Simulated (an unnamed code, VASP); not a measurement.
# One calculation of Cs2InAg, two programs

File POSCAR:

```
Cs2InAg
1.0
    0.0000000000      7.0616730000      0.0000000000
    7.0616730000      0.0000000000      0.0000000000
    3.5308360000      3.5308360000     -6.8971750000
In Cs Ag
2 4 2
Direct
    0.5000000000      0.5000000000      0.0000000000
    0.2500000000      0.7500000000      0.5000000000
    0.3750000000      0.3868000000      0.7500000000
    0.6132000000      0.1250000000      0.2500000000
    0.8750000000      0.8632000000      0.7500000000
    0.1368000000      0.6250000000      0.2500000000
    0.0000000000      0.0000000000      0.0000000000
    0.7500000000      0.2500000000      0.5000000000
```

INCAR.step1

```
ALGO = Normal ; EDIFF = 1E-4
ENCUT = 520 ; GGA = PE
ISMEAR = 1 ; LASPH = True
LCHARG = False ; LREAL = False
LWAVE = True ; NBANDS = 52
NELM = 60 ; PREC = Accurate
SIGMA = 0.0905
```

Contents of INCAR.step2:

```
ALGO = Normal ; EDIFF = 1E-6
ENCUT = 520 ; ISIF = 2
ISMEAR = 1 ; ISTART = 1
LASPH = True ; LCHARG = False
LMIXTAU = True ; LREAL = False
LWAVE = False ; METAGGA = R2SCAN
NBANDS = 52 ; NELM = 60
PREC = Accurate ; SIGMA = 0.0905
```

The input KPOINTS:

```
k-points
0
Gamma
  3 3 3
```

Input for the unnamed code:

```yaml
crystal:
  lattice:
    - [0.0, 7.061673, 0.0]
    - [7.061673, 0.0, 0.0]
    - [3.530836, 3.530836, -6.897175]
  atoms:
    - { symbol: In, position: [0.5, 0.5, 0.0] }
    - { symbol: In, position: [0.25, 0.75, 0.5] }
    - { symbol: Cs, position: [0.375, 0.3868, 0.75] }
    - { symbol: Cs, position: [0.6132, 0.125, 0.25] }
    - { symbol: Cs, position: [0.875, 0.8632, 0.75] }
    - { symbol: Cs, position: [0.1368, 0.625, 0.25] }
    - { symbol: Ag, position: [0.0, 0.0, 0.0] }
    - { symbol: Ag, position: [0.75, 0.25, 0.5] }
  symmetry: { tolerance: 0.0003 }
kpoints:
  mp_grid: { grid: [3, 3, 3], shift: [0, 0, 0] }
magnetization:
  spin_polarized: false
scf:
  occupations: { method: cold, width: 0.0905 }
hamiltonian:
  pseudopotentials: { kind: paw }
  xc: r2scan
basis:
  ecutwfc: 500
output:
  forces: true
  stress: true
  eigenvalues: true
```

Alike in both runs: task single point; functional r2SCAN; k mesh 3 × 3 × 3; no spin polarisation.

|  | VASP | unnamed code |
| --- | --- | --- |
| version | VASP 6.6.1 | unnamed code |
| potentials or method | VASP PAW PBE potentials, release 64 (In_d, Cs_sv, Ag) | PAW plane waves |
| plane-wave cutoff (eV) | 520 | 500 |
| occupations | methfessel-paxton of order 1, width 0.0905 eV | cold, width 0.0905 eV |
| valence electrons in the cell | 84 | 100 |

```tsv
	VASP	unnamed code	unnamed code less VASP
gap on the k mesh at the Fermi level (eV)	none	none	-
pressure (GPa)	9.1	9.0	-0.15
traceless stress, the component that is largest in VASP (GPa)	-0.45	-0.46	-0.009
rms of the force components (eV/Å)	0.514	0.515	+0.0002
```

VASP's potentials were made for PBE, not for r2SCAN. Atom by atom the forces differ by 0.000 eV/Å (rms over components). A gap of «none» marks a metal or a gap that the smearing closes. VASP's potentials hold 84 valence electrons a cell and the unnamed code's 100, so a difference there can come from the potentials and not from the codes.

Neither program's run includes spin-orbit coupling.

How long it took:

- unnamed code: 22 s of wall time on 1 thread of an Intel Xeon 6975P-C (Granite Rapids), started by `dft run input.yaml --threads 1 --pin off --max-ram 2560MiB --backend cpu --events-out ev --progress --plain --runs-dir out`.

Each time is that of a single run on a host shared with other jobs, which can slow it. A run may also have computed things that aren't shown. The unnamed code was a development build. These times show the scale of the cost.
